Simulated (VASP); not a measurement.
Set up this calculation in VASP 6.6.1, as the native input.

```
Task                   : single point
Functional             : PBEsol
Potentials or basis    : VASP PAW PBE potentials, release 64 (Si, W_sv)
Cutoff                 : 520 eV
k mesh                 : 12 × 12 × 6
Occupations            : gaussian, width 0.1 eV
Spin                   : no spin polarisation
Dipole correction      : no
Further INCAR settings : ALGO = Normal; EDIFF = 1e-06; NBANDS = 31
```

The structure of Si2W lies in POSCAR:

```
Si2W
1.0
    3.1544620687      0.0000000000      0.0000000000
    0.0000000000      3.1544620687      0.0000000000
    0.0000000000      0.0000000000      7.8628335443
Si W
4 2
Direct
    0.0000000000      0.0000000000      0.3341041101
    0.5000000000      0.5000000000      0.1658958899
    0.5000000000      0.5000000000      0.8341041101
    0.0000000000      0.0000000000      0.6658958899
    0.0000000000      0.0000000000      0.0000000000
    0.5000000000      0.5000000000      0.5000000000
```

This cell differs from its parent crystal: biaxial strain in the a-b plane: -1.5 %, then relaxed in part.

One way to write it, as run:

INCAR

```
SYSTEM = Si2W
PREC     = Accurate       ! precision mode
ENCUT    = 520            ! plane-wave cutoff, eV
EDIFF    = 1E-6           ! SCF threshold, eV
ISMEAR   = 0              ! smearing method
SIGMA    = 0.1            ! smearing width, eV
LREAL    = .FALSE.        ! projectors in reciprocal space
LASPH    = .TRUE.         ! aspherical terms in the spheres
NELM     = 80             ! most SCF steps
ALGO     = Normal         ! electronic algorithm
ISIF     = 2              ! what is computed and relaxed
LWAVE    = .FALSE.        ! write WAVECAR
LCHARG   = .FALSE.        ! write CHGCAR
GGA      = PS             ! functional
NBANDS   = 31             ! bands
```

KPOINTS

```
Automatic mesh
0
G
  12 12 6
  0 0 0
```

Potentials or basis: VASP PAW PBE potentials, release 64 (Si, W_sv).

The run is started by

```bash
$ cat potpaw_PBE.64/Si/POTCAR potpaw_PBE.64/W_sv/POTCAR > POTCAR
$ mpirun -np 1 vasp_std > vasp.out
```

It gave:

- Pressure: 6.0 GPa
- Largest force: 0.007 eV/Å
- Band gap on the k mesh: zero (bands 22 and 23 overlap by 1.19 eV)

Caveat: the cell differs from its parent crystal (biaxial strain in the a-b plane: -1.5 %, then relaxed in part); the stress differs along the axes, from 0 to 9 GPa; the PAW data sets were made with another functional, which shifts forces and pressure a little; spin-orbit coupling is left out, which moves the levels of the heavy elements.

It took 99 s on 1 thread of AMD EPYC 9R45 96-Core Processor (Zen 5), with other jobs on the host, peak memory 0.3 GiB.
